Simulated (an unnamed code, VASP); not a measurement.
# Two plane-wave programs on Na3BiH6

```
Na Bi H
1.0
    -3.32527    3.32527    3.32527
     3.32527   -3.32527    3.32527
     3.32527    3.32527   -3.32527
Na Bi H
3 1 6
Direct
  0.00000 0.50000 0.50000
  0.50000 0.00000 0.50000
  0.50000 0.50000 0.00000
  0.00000 0.00000 0.00000
  0.00000 0.24920 0.24920
  0.00000 0.75080 0.75080
  0.24920 0.00000 0.24920
  0.75080 0.00000 0.75080
  0.24920 0.24920 0.00000
  0.75080 0.75080 0.00000
```

Alike in both runs: task relaxation of cell and atoms; functional PBE; k mesh 4 × 4 × 4; occupations gaussian, width 0.1 eV; no spin polarisation.

```csv
,VASP,unnamed code
version,VASP 6.6.1,unnamed code
potentials or method,"VASP PAW PBE potentials, release 64 (Na_pv, Bi_d, H), cutoff 600 eV","scalar-relativistic, plane waves, PAW"
valence electrons in the cell,42,48
```

The unnamed code gave:

* gap on the k mesh at the Fermi level, each at its own relaxed structure (eV): 1.66
* relaxed volume (Å³/atom): 28.58
* relaxed cell length with the largest relative difference (Å): 7.188

Q: What did VASP give for the same quantities?

A: gap on the k mesh at the Fermi level, each at its own relaxed structure (eV): 1.65; relaxed volume (Å³/atom): 27.86; relaxed cell length with the largest relative difference (Å): 7.127.

VASP's potentials hold 42 valence electrons a cell and the unnamed code's 48, so a difference there can come from the potentials and not from the codes.

Neither program's run includes spin-orbit coupling. Noted on VASP's run: the volume moved by over 15 %.

Wall times: PBE cell relaxation in the unnamed code, 28 s on one thread of Arm Neoverse V2. The times give a sense of scale, and aren't a controlled comparison. The hosts were shared with other jobs. The unnamed code was a development build.
